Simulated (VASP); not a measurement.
# WC in VASP: single point with PBE+D3(BJ)

Aim: the single point of WC with PBE+D3(BJ).

Everything below comes from runs of VASP 6.6.1. Logs are shortened: lines on timing, memory, paths and dates and some standing lists are left out, and cuts for length are marked.

## 1. The cell of the first run

The cell holds a slab with vacuum, 32 atoms: a = 5.804 Å, b = 8.110 Å, c = 23.953 Å, α = 90.00°, β = 90.00°, γ = 110.96°.

## 2. Single point, PBE+D3(BJ)

INCAR

```
SYSTEM = WC
ALGO = Fast
DIPOL = 0.5 0.5 0.458
EDIFF = 1E-7
ENCUT = 520
GGA = PE
IDIPOL = 3
ISIF = 2
ISMEAR = 0
IVDW = 12
KPAR = 4
LASPH = .TRUE.
LCHARG = .FALSE.
LDIPOL = .TRUE.
LREAL = Auto
LWAVE = .FALSE.
NBANDS = 166
NELM = 80
PREC = Accurate
SIGMA = 0.1
```

KPOINTS

```
k-points
0
G
  4 3 1
  0 0 0
```

POSCAR

```
WC
1.0
    5.8038113749      0.0000000000      0.0000000000
   -2.9019056875      7.5735822842      0.0000000000
    0.0000000000      0.0000000000     23.9530597246
W C
16 16
Direct
    0.8601095922      0.7202191844      0.3339865592
    0.8601095922      0.2202191844      0.3339865592
    0.3601095922      0.7202191844      0.3339865592
    0.3601095922      0.2202191844      0.3339865592
    0.7202191845      0.4404383689      0.4124697935
    0.7202191844      0.9404383689      0.4124697935
    0.2202191844      0.4404383689      0.4124697935
    0.2202191844      0.9404383689      0.4124697935
    0.5807356764      0.1601551483      0.4921866639
    0.5785202395      0.6612755715      0.4904505590
    0.0819649570      0.1590231311      0.4924457912
    0.0803482155      0.6609601089      0.4904371567
    0.4276790611      0.8774778694      0.5718432652
    0.4551877090      0.3895360603      0.5686981768
    0.9271878230      0.8638766824      0.5702879001
    0.9446132310      0.3848197650      0.5680527299
    0.0034611909      0.0069223818      0.3470670982
    0.0034611909      0.5069223818      0.3470670982
    0.5034611909      0.0069223818      0.3470670982
    0.5034611909      0.5069223818      0.3470670982
    0.8635707832      0.7271415663      0.4255503325
    0.8635707832      0.2271415663      0.4255503325
    0.3635707831      0.7271415663      0.4255503325
    0.3635707831      0.2271415663      0.4255503325
    0.7231480870      0.4461005117      0.5021705268
    0.7206848983      0.9455157824      0.5060746695
    0.2253777327      0.4442092704      0.5032349766
    0.2234909025      0.9451899463      0.5040468885
    0.6042310983      0.1940033804      0.5810434755
    0.5820780926      0.6751657425      0.5807602386
    0.1060892285      0.1920999730      0.5849491962
    0.0707387923      0.6580821145      0.5781994155
```

Potentials or basis: VASP PAW PBE potentials, release 64 (W_sv, C).

Command:

```sh
$ cat potpaw_PBE.64/W_sv/POTCAR potpaw_PBE.64/C/POTCAR > POTCAR
$ mpirun -np 4 vasp_std > vasp.out
```

OUTCAR:

```text
SYSTEM = WC
   EDIFF = 1E-7
   ENCUT = 520
   GGA = PE
   ISIF = 2
   ISMEAR = 0
   IVDW = 12
   LASPH = .TRUE.
   LREAL = Auto
   NELM = 80
   PREC = Accurate
 IVDW          = 12

 ion  position               nearest neighbor table
   1  0.860  0.720  0.334-  17 2.19  20 2.19  18 2.19  21 2.19   5 2.83   3 2.90   3 2.90   8 2.90
                             6 2.90
   2  0.860  0.220  0.334-  18 2.19  19 2.19  17 2.19  22 2.19   6 2.83   4 2.90   4 2.90   7 2.90
                             5 2.90
   3  0.360  0.720  0.334-  19 2.19  18 2.19  20 2.19  23 2.19   7 2.83   1 2.90   1 2.90   6 2.90
                             8 2.90
   4  0.360  0.220  0.334-  20 2.19  17 2.19  19 2.19  24 2.19   8 2.83   2 2.90   2 2.90   5 2.90
                             7 2.90
   5  0.720  0.440  0.412-  25 2.15  21 2.19  22 2.19  24 2.19  18 2.19  20 2.19   1 2.83   9 2.86
                            12 2.89   7 2.90   7 2.90   2 2.90   4 2.90  10 2.90
   6  0.720  0.940  0.412-  22 2.19  23 2.19  21 2.19  19 2.19  17 2.19  26 2.24  10 2.82   2 2.83
                             8 2.90   8 2.90   3 2.90   1 2.90   9 2.92  11 2.93
   7  0.220  0.440  0.412-  27 2.17  22 2.19  23 2.19  24 2.19  18 2.19  20 2.19   3 2.83  11 2.87
                            10 2.89  12 2.90   5 2.90   5 2.90   2 2.90   4 2.90
   8  0.220  0.940  0.412-  28 2.19  21 2.19  24 2.19  23 2.19  17 2.19  19 2.19  12 2.82   4 2.83
                             6 2.90   6 2.90   1 2.90   3 2.90  11 2.91   9 2.92
   9  0.581  0.160  0.492-  29 2.14  25 2.18  26 2.19  28 2.20  22 2.21  24 2.22   5 2.86  13 2.87
[... 17 lines left out ...]
  19  0.503  0.007  0.347-   3 2.19   2 2.19   4 2.19   6 2.19   8 2.19
  20  0.503  0.507  0.347-   4 2.19   1 2.19   3 2.19   7 2.19   5 2.19
  21  0.864  0.727  0.426-  12 2.18  10 2.19   8 2.19   5 2.19   6 2.19   1 2.19
  22  0.864  0.227  0.426-   7 2.19   6 2.19   5 2.19   2 2.19   9 2.21  11 2.23
  23  0.364  0.727  0.426-  10 2.18  12 2.19   7 2.19   6 2.19   8 2.19   3 2.19
  24  0.364  0.227  0.426-   8 2.19   7 2.19   5 2.19   4 2.19  11 2.21   9 2.22
  25  0.723  0.446  0.502-   5 2.15  14 2.16   9 2.18  12 2.20  16 2.20  10 2.21
  26  0.721  0.946  0.506-  10 2.19  15 2.19   9 2.19  11 2.21  13 2.24   6 2.24
  27  0.225  0.444  0.503-   7 2.17  11 2.18  16 2.18  10 2.19  14 2.20  12 2.23
  28  0.223  0.945  0.504-  12 2.18  11 2.19  13 2.19   8 2.19   9 2.20  15 2.26
  29  0.604  0.194  0.581-  16 2.05  14 2.08   9 2.14  13 2.41
  30  0.582  0.675  0.581-  15 2.06  13 2.14  10 2.17  14 2.18
  31  0.106  0.192  0.585-  14 2.12  16 2.13  11 2.23  15 2.51
  32  0.071  0.658  0.578-  16 2.08  12 2.10  15 2.12  13 2.20

  LATTYP: Found a base centered orthorhombic cell.
 ALAT       =     5.8038113749
 B/A-ratio  =     2.6098650680
 C/A-ratio  =     4.1271258105

  Lattice vectors:

 A1 = (   2.9019056875,  -7.5735822842,   0.0000000000)
 A2 = (   2.9019056874,   7.5735822842,   0.0000000000)
 A3 = (   0.0000000000,   0.0000000000,  23.9530597246)

Analysis of symmetry for initial positions (statically):
=====================================================================
 Subroutine PRICEL returns:
 Original cell was already a primitive cell.

 Routine SETGRP: Setting up the symmetry group for a
 base centered orthorhombic supercell.

 Subroutine GETGRP returns: Found  1 space group operations
 (whereof  1 operations were pure point group operations)
 out of a pool of  8 trial point group operations.

The static configuration has the point symmetry C_1 .

Analysis of symmetry for dynamics (positions and initial velocities):
=====================================================================
 Subroutine PRICEL returns:
 Original cell was already a primitive cell.

 Routine SETGRP: Setting up the symmetry group for a
 base centered orthorhombic supercell.

 Subroutine GETGRP returns: Found  1 space group operations
 (whereof  1 operations were pure point group operations)
 out of a pool of  8 trial point group operations.

The dynamic configuration has the point symmetry C_1 .

 Subroutine INISYM returns: Found  1 space group operations
 (whereof  1 operations are pure point group operations),
 and found     1 'primitive' translations

----------------------------------------------------------------------------------------

                                     Primitive cell

  volume of cell :    1052.8721

  direct lattice vectors                    reciprocal lattice vectors
     5.803811375  0.000000000  0.000000000     0.172300569  0.066018957  0.000000000
    -2.901905688  7.573582284  0.000000000     0.000000000  0.132037913  0.000000000
     0.000000000  0.000000000 23.953059725     0.000000000  0.000000000  0.041748320

  length of vectors
     5.803811375  8.110499691 23.953059725     0.184515551  0.132037913  0.041748320

  position of ions in fractional coordinates (direct lattice)
[... 112 lines left out ...]
 ===========================================

 Found      7 irreducible k-points:

 Following reciprocal coordinates:
            Coordinates               Weight
  0.000000  0.000000  0.000000      1.000000
  0.250000  0.000000  0.000000      2.000000
  0.500000  0.000000  0.000000      1.000000
  0.000000  0.333333  0.000000      2.000000
  0.250000  0.333333  0.000000      2.000000
  0.500000  0.333333  0.000000      2.000000
 -0.250000  0.333333  0.000000      2.000000
   k-points           NKPTS =      7   k-points in BZ     NKDIM =      7   number of bands    NBANDS=    166
   number of dos      NEDOS =    301   number of ions     NIONS =     32
   total plane-waves  NPLWV = 518400
   dimension x,y,z NGX =    48 NGY =   60 NGZ =  180
   dimension x,y,z NGXF=    96 NGYF=  120 NGZF=  360
   ions per type =              16  16
   NGX,Y,Z   is equivalent  to a cutoff of  13.75, 12.30, 12.49 a.u.
   NGXF,Y,Z  is equivalent  to a cutoff of  27.50, 24.60, 24.99 a.u.
 SYSTEM =  WC
   PREC   = accura    normal or accurate (medium, high low for compatibility)
   ISTART =      0    job   : 0-new  1-cont  2-samecut
   ICHARG =      2    charge: 1-file 2-atom 10-const
   ISPIN  =      1    spin polarized calculation?
   LNONCOLLINEAR =      F non collinear calculations
   LSORBIT =      F    spin-orbit coupling
   LASPH  =      T    aspherical Exc in radial PAW
   ENCUT  =  520.0 eV  38.22 Ry    6.18 a.u.  10.79 15.08 44.54*2*pi/ulx,y,z
   NELM   =     80;   NELMIN=  2; NELMDL= -5     # of ELM steps
   EDIFF  = 0.1E-06   stopping-criterion for ELM
   LREAL  =      T    real-space projection
   EDIFFG = 0.1E-05   stopping-criterion for IOM
   NSW    =      0    number of steps for IOM
   IBRION =     -1    ionic relax: 0-MD 1-quasi-New 2-CG
   NFREE  =      0    steps in history (QN), initial steepest desc. (CG)
   ISIF   =      2    stress and relaxation
   ISYM   =      2    0-nonsym 1-usesym 2-fastsym
   POTIM  = 0.5000    time-step for ionic-motion
   TEBEG  =    0.0;   TEEND  =   0.0 temperature during run
   PSTRESS=    0.0 pullay stress
   NELECT =     288.0000    total number of electrons
   NUPDOWN=      -1.0000    fix difference up-down
   EMIN   =  10.00;   EMAX   =-10.00  energy-range for DOS
   EFERMI =   0.00;   METHOD = LEGACY
   ISMEAR =     0;   SIGMA  =   0.10  broadening in eV -4-tet -1-fermi 0-gaus
   EFERMI_NEDOS =   21; number of points for ismear=-14 and -15
   IALGO  =     68    algorithm
   IMIX   =      4    mixing-type and parameters
     AMIX     =   0.40;   BMIX     =  1.00
     AMIX_MAG =   1.60;   BMIX_MAG =  1.00
  volume/ion in A,a.u.               =      32.90       222.04
  Fermi-wavevector in a.u.,A,eV,Ry     =   1.062708  2.008226 15.365704  1.129347
  Thomas-Fermi vector in A             =   2.198168
   LORBIT       =      0    0 simple, 1 ext, 2 COOP (PROOUT), +10 PAW based schemes
   GGA     = PE    functional components
   LHFCALC =     F    Hartree Fock is set to
   AEXX    =    0.0000 exact exchange contribution
   IVDW    =    12    specifies the selected vdW correction
   LEPSILON=     F    determine dielectric tensor
   LRPA    =     F    only Hartree local field effects (RPA)
 non-spin polarized calculation
 RMM-DIIS sequential band-by-band and
 Gauss-broadening in eV      SIGMA  =   0.10
  energy-cutoff  :      520.00
  volume of cell :     1052.87
 maximum number of plane-waves:     28381
 NGX is ok and might be reduce to    48
   NGX = 21   NGY = 31   NGZ = 89

 dipolmoment           0.000000      0.000000     -1.708310 electrons x Angstroem

 number of electron     288.0000018 magnetization

 dipolmoment           0.000000      0.000000      0.096398 electrons x Angstroem

 Free energy of the ion-electron system (eV)
  ---------------------------------------------------
  ext. energy  EPLUGINS =         0.00000000
  ---------------------------------------------------
  free energy    TOTEN  =      -337.42176754 eV

  energy without entropy =     -337.33781281  energy(sigma->0) =     -337.37979018

 E-fermi :   0.6882     XC(G=0):  -5.2568

 val. band max:        0.6687299231   @ k =  -0.2500   0.3333   0.0000
 cond. band min:       0.6900992049   @ k =   0.0000   0.3333   0.0000
 fundamental gap:      0.0213692818
 Fermi energy:         0.6882436926

 k-point     1 :       0.0000    0.0000    0.0000
  band No.  band energies     occupation
      1     -73.6564      2.00000
      2     -73.6539      2.00000
      3     -73.6498      2.00000
      4     -73.6265      2.00000
      5     -73.6262      2.00000
      6     -73.5681      2.00000
[... 1102 lines left out ...]
    155       2.0585      0.00000
    156       2.1886      0.00000
 [bands above 156 left out]

------------------------ aborting loop because EDIFF is reached ----------------------------------------

 vacuum level on the upper side and lower side of the slab       (xc-potential included)         0.161        -0.244

 Edisp (eV)  -10.18721

 E8    (eV) :    -4.8356

  FORCE on cell =-STRESS in cart. coord.  units (eV):
  Direction    XX          YY          ZZ          XY          YZ          ZX
  --------------------------------------------------------------------------------------
  -------------------------------------------------------------------------------------
  Total     -10.42476   -43.82222   -10.31156    -0.11931     0.40989    -0.06807
  in kB     -15.86357   -66.68518   -15.69131    -0.18155     0.62373    -0.10359
  external pressure =      -32.75 kB  Pullay stress =        0.00 kB

 VOLUME and BASIS-vectors are now :
 -----------------------------------------------------------------------------
  energy-cutoff  :      520.00
  volume of cell :     1052.87
      direct lattice vectors                 reciprocal lattice vectors
     5.803811375  0.000000000  0.000000000     0.172300569  0.066018957  0.000000000
    -2.901905688  7.573582284  0.000000000     0.000000000  0.132037913  0.000000000
     0.000000000  0.000000000 23.953059725     0.000000000  0.000000000  0.041748320

 POSITION                                       TOTAL-FORCE (eV/Angst)
 -----------------------------------------------------------------------------------
      2.90191      5.45464      8.00000        -0.023226     -0.193030      1.508343
      4.35286      1.66785      8.00000        -0.026236     -0.183288      1.564369
     -0.00000      5.45464      8.00000         0.013609     -0.203329      1.509991
      1.45095      1.66785      8.00000         0.018215     -0.187928      1.548416
      2.90191      3.33570      9.87991        -0.011105     -0.022236     -0.742929
      1.45095      7.12249      9.87991        -0.064803      0.282471     -0.144479
[... 24 lines left out ...]
      0.05827      1.45488     14.01132        -0.013755      0.205639     -0.979916
     -1.49914      4.98404     13.84965         0.151300      1.927941      0.938871
 -----------------------------------------------------------------------------------
    total drift:                               -0.045565      0.028013     -0.029969

  FREE ENERGIE OF THE ION-ELECTRON SYSTEM (eV)
  ---------------------------------------------------
  free  energy   TOTEN  =      -347.6089800123 eV

  energy  without entropy=     -347.5250252815  energy(sigma->0) =     -347.56700265

 vacuum level on the upper side and lower side of the slab         5.150         4.732
```

It took 32 min on 4 MPI ranks of Oxide Virtual Turin-like, shared host; peak memory 1.5 GiB.

Results:

```
Free energy                : -347.6090 eV
Largest force              : 2.150 eV/Å
Band gap on the k mesh     : zero (bands 144 and 145 overlap by 0.71 eV)
Dispersion energy per atom : -0.318 eV
```

Forces in eV/Å, atoms in the order of the input:
```
W   -0.023 -0.193  1.508
W   -0.026 -0.183  1.564
W    0.014 -0.203  1.510
W    0.018 -0.188  1.548
W   -0.011 -0.022 -0.743
W   -0.065  0.282 -0.144
W    0.008 -0.107 -0.545
W    0.065  0.247 -0.387
W    0.105  0.153  0.138
W   -0.025  0.351  0.501
W   -0.143  0.317  0.664
W    0.106  0.061  0.066
W    0.731 -0.762 -1.485
W   -1.327 -1.243  0.452
W    0.214  0.690 -0.430
W    0.819 -1.391  0.423
C    0.017  0.018 -0.403
C    0.020  0.005 -0.461
C    0.013 -0.007 -0.385
C   -0.021  0.020 -0.448
C   -0.103  0.210 -1.018
C    0.077 -0.069 -0.620
C    0.007  0.166 -1.047
C   -0.024 -0.033 -0.658
C    0.042  0.083 -0.064
C    0.028 -0.092 -0.110
C   -0.044  0.158 -0.247
C   -0.069 -0.130  0.496
C   -0.283 -0.605  0.142
C   -0.256  0.334  0.221
C   -0.014  0.206 -0.980
C    0.151  1.928  0.939
```

Caveat: spin-orbit coupling is left out, which moves the levels of the heavy elements.

The gap in the log of VASP goes by the Fermi energy; the results here count the filled bands.